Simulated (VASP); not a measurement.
# Mn (Fm-3m) in VASP: further runs

Runs on Mn. Level: PBE. Tasks: electric field gradients, single point.

All numbers are computed with VASP 6.6.1; they aren't measurements. Logs are shortened: lines on timing, memory, paths and dates and some standing lists are left out, and cuts for length are marked.

## 1. The cell of the first run

It takes space group Fm-3m (No. 225, cubic). The conventional cell has a = 3.444 Å, b = 3.444 Å, c = 3.444 Å, α = 90.00°, β = 90.00°, γ = 90.00°. Within 3.2 Å of Mn (site symmetry m-3m) lie 12 Mn at 2.44 Å.

This isn't the form of Mn at room conditions, which is a 58-atom cubic cell.

## 2. Electric field gradients, PBE, collinear spin, ferromagnetic start (10.21 Å³/atom)

Contents of INCAR:

```
SYSTEM = Mn
PREC = Accurate
ENCUT = 520
EDIFF = 1E-8
ISMEAR = -1
SIGMA = 0.08
LREAL = .False.
LASPH = .True.
NELM = 150
ALGO = Normal
ISIF = 2
LWAVE = .False.
LCHARG = .False.
ISPIN = 2
MAGMOM = 4
LORBIT = 11
LMAXMIX = 4
GGA = PE
LEFG = .True.
NBANDS = 16
```

Contents of KPOINTS:

```
Automatic mesh
0
Gamma
  16 16 16
  0 0 0
```

Contents of POSCAR:

```
Mn
1.0
    0.0000000000      1.7221107834      1.7221107834
    1.7221107834      0.0000000000      1.7221107834
    1.7221107834      1.7221107834      0.0000000000
Mn
1
Direct
    0.0000000000      0.0000000000      0.0000000000
```

Potentials or basis: VASP PAW PBE potentials, release 64 (Mn_pv).

Run with:

```bash
cat potpaw_PBE.64/Mn_pv/POTCAR > POTCAR
mpirun -np 1 vasp_std > vasp.out
```

OUTCAR:

```text
SYSTEM = Mn
   PREC = Accurate
   ENCUT = 520
   EDIFF = 1E-8
   ISMEAR = -1
   LREAL = .False.
   LASPH = .True.
   NELM = 150
   ISIF = 2
   ISPIN = 2
   LORBIT = 11
   GGA = PE

 ion  position               nearest neighbor table
   1  0.000  0.000  0.000-

  LATTYP: Found a face centered cubic cell.
 ALAT       =     3.4442215668

  Lattice vectors:

 A1 = (   0.0000000000,   1.7221107834,   1.7221107834)
 A2 = (   1.7221107834,   0.0000000000,   1.7221107834)
 A3 = (   1.7221107834,   1.7221107834,   0.0000000000)

Analysis of symmetry for initial positions (statically):
=====================================================================
 Subroutine PRICEL returns:
 Original cell was already a primitive cell.

 Routine SETGRP: Setting up the symmetry group for a
 face centered cubic supercell.

 Subroutine GETGRP returns: Found 48 space group operations
 (whereof 48 operations were pure point group operations)
 out of a pool of 48 trial point group operations.

The static configuration has the point symmetry O_h .

Analysis of symmetry for dynamics (positions and initial velocities):
=====================================================================
 Subroutine PRICEL returns:
 Original cell was already a primitive cell.

 Routine SETGRP: Setting up the symmetry group for a
 face centered cubic supercell.

 Subroutine GETGRP returns: Found 48 space group operations
 (whereof 48 operations were pure point group operations)
 out of a pool of 48 trial point group operations.

The dynamic configuration has the point symmetry O_h .

Analysis of structural, dynamic, and magnetic symmetry:
=====================================================================
 Subroutine PRICEL returns:
 Original cell was already a primitive cell.

 Routine SETGRP: Setting up the symmetry group for a
 face centered cubic supercell.

 Subroutine GETGRP returns: Found 48 space group operations
 (whereof 48 operations were pure point group operations)
 out of a pool of 48 trial point group operations.

The overall configuration has the point symmetry O_h .

 Subroutine INISYM returns: Found 48 space group operations
 (whereof 48 operations are pure point group operations),
 and found     1 'primitive' translations

[... 148 lines left out ...]
 spin component 1

 k-point     1 :       0.0000    0.0000    0.0000
  band No.  band energies     occupation
      1     -36.3757      1.00000
      2     -36.3757      1.00000
      3     -36.3757      1.00000
      4       2.7075      1.00000
      5      10.0055      1.00000
      6      10.0055      1.00000
[... 435 lines left out ...]
      5       9.7943      1.00000
      6      10.1410      1.00000
[... 8 lines left out ...]
     15      43.7504      0.00000
     16      45.0853      0.00000

 [... further k-points ...]

 spin component 2

 k-point     1 :       0.0000    0.0000    0.0000
  band No.  band energies     occupation
      1     -36.3756      1.00000
      2     -36.3756      1.00000
      3     -36.3756      1.00000
      4       2.7075      1.00000
      5      10.0055      1.00000
      6      10.0055      1.00000
[... 435 lines left out ...]
      5       9.7943      1.00000
      6      10.1410      1.00000
[... 8 lines left out ...]
     15      43.7504      0.00000
     16      45.0853      0.00000

 [... further k-points ...]

------------------------ aborting loop because EDIFF is reached ----------------------------------------

  FORCE on cell =-STRESS in cart. coord.  units (eV):
  Direction    XX          YY          ZZ          XY          YZ          ZX
  --------------------------------------------------------------------------------------
  -------------------------------------------------------------------------------------
  Total        1.0144939      1.0144939      1.0144939     -0.0000000      0.0000000      0.0000000
  in kB      159.1280530    159.1280530    159.1280530     -0.0000000      0.0000000      0.0000000
  external PRESSURE =     159.1280530 kB  Pullay stress =       0.0000000 kB

 VOLUME and BASIS-vectors are now :
 -----------------------------------------------------------------------------
  energy-cutoff  :      520.00
  volume of cell :       10.21
      direct lattice vectors                 reciprocal lattice vectors
     0.000000000  1.722110783  1.722110783    -0.290341368  0.290341368  0.290341368
     1.722110783  0.000000000  1.722110783     0.290341368 -0.290341368  0.290341368
     1.722110783  1.722110783  0.000000000     0.290341368  0.290341368 -0.290341368

 POSITION                                       TOTAL-FORCE (eV/Angst)
 -----------------------------------------------------------------------------------
      0.00000      0.00000      0.00000         0.000000      0.000000      0.000000
 -----------------------------------------------------------------------------------
    total drift:                                0.000000     -0.000000     -0.000000

  FREE ENERGIE OF THE ION-ELECTRON SYSTEM (eV)
  ---------------------------------------------------
  free  energy   TOTEN  =        -8.9054903920 eV

  energy  without entropy=       -8.8759055959  energy(sigma->0) =       -8.89069799

 Electric field gradients (V/A^2)
---------------------------------------------------------------------
 ion       V_xx      V_yy      V_zz      V_xy      V_xz      V_yz
---------------------------------------------------------------------
   1      -0.000    -0.000    -0.000    -0.001    -0.001    -0.001
---------------------------------------------------------------------

 Electric field gradients after diagonalization (V/A^2)
 (convention: |V_zz| > |V_xx| > |V_yy|)
----------------------------------------------------------------------
 ion       V_xx      V_yy      V_zz     asymmetry (V_yy - V_xx)/ V_zz
----------------------------------------------------------------------
   1       0.001     0.001    -0.003       0.000
----------------------------------------------------------------------

           NMR quadrupolar parameters

 Cq : quadrupolar parameter    Cq=e*Q*V_zz/h
 eta: asymmetry parameters     (V_yy - V_xx)/ V_zz
 Q  : nuclear electric quadrupole moment in mb (millibarn)
----------------------------------------------------------------------
 ion       Cq(MHz)       eta       Q (mb)
----------------------------------------------------------------------
   1      -0.000       0.000       1.000
----------------------------------------------------------------------

 total charge

# of ion       s       p       d       tot
------------------------------------------
    1        0.448   6.441   5.201  12.090

 magnetization (x)

# of ion       s       p       d       tot
------------------------------------------
    1        0.000   0.000   0.000   0.000
```

stdout:

```text
POSCAR found type information on POSCAR Mn
 POSCAR found :  1 types and       1 ions
 scaLAPACK will be used
 LDA part: xc-table for (Slater+PW92), standard interpolation
 POSCAR, INCAR and KPOINTS ok, starting setup
 FFT: planning ... GRIDC
 FFT: planning ... GRID_SOFT
 FFT: planning ... GRID
 WAVECAR not read
 entering main loop
ion   1
```

Run time: 57 s. Hardware: 1 thread of Intel Xeon Platinum 8259CL at 2.50GHz (Skylake/Cascade Lake), shared host; peak memory 0.15 GiB.

Results:

```
Free energy                                           : -8.9055 eV
Pressure                                              : 15.9 GPa
Net moment                                            : 0.00 μB per cell
Largest electric field gradient by atom               : zero within the noise of the run
Valence electrons inside the program's atomic spheres : Mn 12.09
```

Levels at points of the mesh, in eV from the Fermi level:
Spin up:
| k point | band 5 | band 6 | band 7 | band 8 | band 9 | band 10 |
| --- | --- | --- | --- | --- | --- | --- |
| (0.00, 0.00, 0.00) | -1.24 | -1.24 | -1.24 | 0.58 | 0.58 | 21.73 |
| (0.50, 0.00, 0.00) | -1.37 | -1.37 | 0.56 | 1.84 | 1.84 | 9.62 |
| (0.50, 0.50, 0.00) | -4.21 | 1.80 | 2.17 | 2.17 | 3.74 | 12.91 |
Spin down:
```tsv
k point	band 5	band 6	band 7	band 8	band 9	band 10
(0.00, 0.00, 0.00)	-1.24	-1.24	-1.24	0.58	0.58	21.73
(0.50, 0.00, 0.00)	-1.37	-1.37	0.56	1.84	1.84	9.62
(0.50, 0.50, 0.00)	-4.21	1.80	2.17	2.17	3.74	12.91
```

Caveat: the cell stands under pressure.

## 3. Electric field gradients, PBE, collinear spin, ferromagnetic start (10.48 Å³/atom)

This run uses another cell than the first one, of 10.48 Å³/atom.

Contents of INCAR:

```
SYSTEM = Mn
PREC = Accurate
ENCUT = 520
EDIFF = 1E-8
ISMEAR = -1
SIGMA = 0.08
LREAL = .FALSE.
LASPH = .TRUE.
NELM = 150
ALGO = Normal
ISIF = 2
LWAVE = .FALSE.
LCHARG = .FALSE.
ISPIN = 2
MAGMOM = 4
LORBIT = 11
LMAXMIX = 4
GGA = PE
LEFG = .TRUE.
NBANDS = 16
```

Contents of KPOINTS:

```
Automatic mesh
0
G
  16 16 16
  0 0 0
```

Contents of POSCAR:

```
Mn
1.0
    0.0000000000      1.7370864115      1.7370864115
    1.7370864115      0.0000000000      1.7370864115
    1.7370864115      1.7370864115      0.0000000000
Mn
1
Direct
    0.0000000000      0.0000000000      0.0000000000
```

Potentials or basis: VASP PAW PBE potentials, release 64 (Mn_pv).

Run with:

```bash
cat potpaw_PBE.64/Mn_pv/POTCAR > POTCAR
mpirun -np 1 vasp_std > vasp.out
```

OUTCAR:

```text
SYSTEM = Mn
   PREC = Accurate
   ENCUT = 520
   EDIFF = 1E-8
   ISMEAR = -1
   LREAL = .FALSE.
   LASPH = .TRUE.
   NELM = 150
   ISIF = 2
   ISPIN = 2
   LORBIT = 11
   GGA = PE

 ion  position               nearest neighbor table
   1  0.000  0.000  0.000-

  LATTYP: Found a face centered cubic cell.
 ALAT       =     3.4741728230

  Lattice vectors:

 A1 = (   0.0000000000,   1.7370864115,   1.7370864115)
 A2 = (   1.7370864115,   0.0000000000,   1.7370864115)
 A3 = (   1.7370864115,   1.7370864115,   0.0000000000)

Analysis of symmetry for initial positions (statically):
=====================================================================
 Subroutine PRICEL returns:
 Original cell was already a primitive cell.

 Routine SETGRP: Setting up the symmetry group for a
 face centered cubic supercell.

 Subroutine GETGRP returns: Found 48 space group operations
 (whereof 48 operations were pure point group operations)
 out of a pool of 48 trial point group operations.

The static configuration has the point symmetry O_h .

Analysis of symmetry for dynamics (positions and initial velocities):
=====================================================================
 Subroutine PRICEL returns:
 Original cell was already a primitive cell.

 Routine SETGRP: Setting up the symmetry group for a
 face centered cubic supercell.

 Subroutine GETGRP returns: Found 48 space group operations
 (whereof 48 operations were pure point group operations)
 out of a pool of 48 trial point group operations.

The dynamic configuration has the point symmetry O_h .

Analysis of structural, dynamic, and magnetic symmetry:
[... 632 lines left out ...]
      6       9.6670      1.00000
[... 435 lines left out ...]
      5       9.4640      1.00000
      6       9.7979      1.00000
[... 8 lines left out ...]
     15      42.8213      0.00000
     16      44.0685      0.00000

 [... further k-points ...]

------------------------ aborting loop because EDIFF is reached ----------------------------------------

  FORCE on cell =-STRESS in cart. coord.  units (eV):
  Direction    XX          YY          ZZ          XY          YZ          ZX
  --------------------------------------------------------------------------------------
  -------------------------------------------------------------------------------------
  Total        0.4800680      0.4800680      0.4800680      0.0000000      0.0000000      0.0000000
  in kB       73.3700956     73.3700956     73.3700956      0.0000000      0.0000000      0.0000000
  external PRESSURE =      73.3700956 kB  Pullay stress =       0.0000000 kB

 VOLUME and BASIS-vectors are now :
 -----------------------------------------------------------------------------
  energy-cutoff  :      520.00
  volume of cell :       10.48
      direct lattice vectors                 reciprocal lattice vectors
     0.000000000  1.737086411  1.737086411    -0.287838300  0.287838300  0.287838300
     1.737086411  0.000000000  1.737086411     0.287838300 -0.287838300  0.287838300
     1.737086411  1.737086411  0.000000000     0.287838300  0.287838300 -0.287838300

 POSITION                                       TOTAL-FORCE (eV/Angst)
 -----------------------------------------------------------------------------------
      0.00000      0.00000      0.00000         0.000000      0.000000      0.000000
 -----------------------------------------------------------------------------------
    total drift:                                0.000000     -0.000000      0.000000

  FREE ENERGIE OF THE ION-ELECTRON SYSTEM (eV)
  ---------------------------------------------------
  free  energy   TOTEN  =        -8.9249624151 eV

  energy  without entropy=       -8.8944026107  energy(sigma->0) =       -8.90968251

 Electric field gradients (V/A^2)
---------------------------------------------------------------------
 ion       V_xx      V_yy      V_zz      V_xy      V_xz      V_yz
---------------------------------------------------------------------
   1      -0.000    -0.000    -0.000    -0.002    -0.002    -0.002
---------------------------------------------------------------------

 Electric field gradients after diagonalization (V/A^2)
 (convention: |V_zz| > |V_xx| > |V_yy|)
----------------------------------------------------------------------
 ion       V_xx      V_yy      V_zz     asymmetry (V_yy - V_xx)/ V_zz
----------------------------------------------------------------------
   1       0.002     0.002    -0.004       0.000
----------------------------------------------------------------------

           NMR quadrupolar parameters

 Cq : quadrupolar parameter    Cq=e*Q*V_zz/h
 eta: asymmetry parameters     (V_yy - V_xx)/ V_zz
 Q  : nuclear electric quadrupole moment in mb (millibarn)
----------------------------------------------------------------------
 ion       Cq(MHz)       eta       Q (mb)
----------------------------------------------------------------------
   1      -0.000       0.000       1.000
----------------------------------------------------------------------

 total charge

# of ion       s       p       d       tot
------------------------------------------
    1        0.437   6.423   5.173  12.033

 magnetization (x)

# of ion       s       p       d       tot
------------------------------------------
    1       -0.000   0.000   0.000   0.000
```

OSZICAR:

```text
N       E                     dE             d eps       ncg     rms          rms(c)
DAV:   1     0.816019399978E+02    0.81602E+02   -0.69326E+03  9560   0.107E+03
DAV:   2    -0.705387144558E+01   -0.88656E+02   -0.83631E+02 10336   0.269E+02
DAV:   3    -0.880763742401E+01   -0.17538E+01   -0.17510E+01 10784   0.405E+01
DAV:   4    -0.881289021858E+01   -0.52528E-02   -0.52527E-02 11552   0.218E+00
[... 10 lines left out ...]
DAV:  15    -0.892496167974E+01   -0.39680E-05   -0.15368E-05 10720   0.206E-02    0.373E-03
DAV:  16    -0.892496239651E+01   -0.71677E-06   -0.33741E-06 11632   0.107E-02    0.886E-04
DAV:  17    -0.892496244654E+01   -0.50027E-07   -0.64953E-08  9576   0.229E-03    0.241E-04
DAV:  18    -0.892496241775E+01    0.28790E-07   -0.45723E-09  5248   0.493E-04    0.242E-04
DAV:  19    -0.892496241510E+01    0.26498E-08   -0.12651E-08  4776   0.676E-04
   1 F= -.89249624E+01 E0= -.89096825E+01  d E =-.305598E-01  mag=    -0.0000
```

stdout:

```text
POSCAR found type information on POSCAR Mn
 POSCAR found :  1 types and       1 ions
 scaLAPACK will be used
 LDA part: xc-table for (Slater+PW92), standard interpolation
 POSCAR, INCAR and KPOINTS ok, starting setup
 FFT: planning ... GRIDC
 FFT: planning ... GRID_SOFT
 FFT: planning ... GRID
 WAVECAR not read
 entering main loop
ion   1
```

It took 72 s on 1 thread of Intel Xeon Platinum 8259CL at 2.50GHz (Skylake/Cascade Lake), shared host; peak memory 0.15 GiB.

Results:

- Free energy: -8.9250 eV
- Pressure: 7.3 GPa
- Net moment: 0.00 μB per cell
- Largest electric field gradient by atom: zero within the noise of the run
- Valence electrons inside the program's atomic spheres: Mn 12.03

Caveat: the cell stands under pressure.

(Continued in part 2 of 3.)
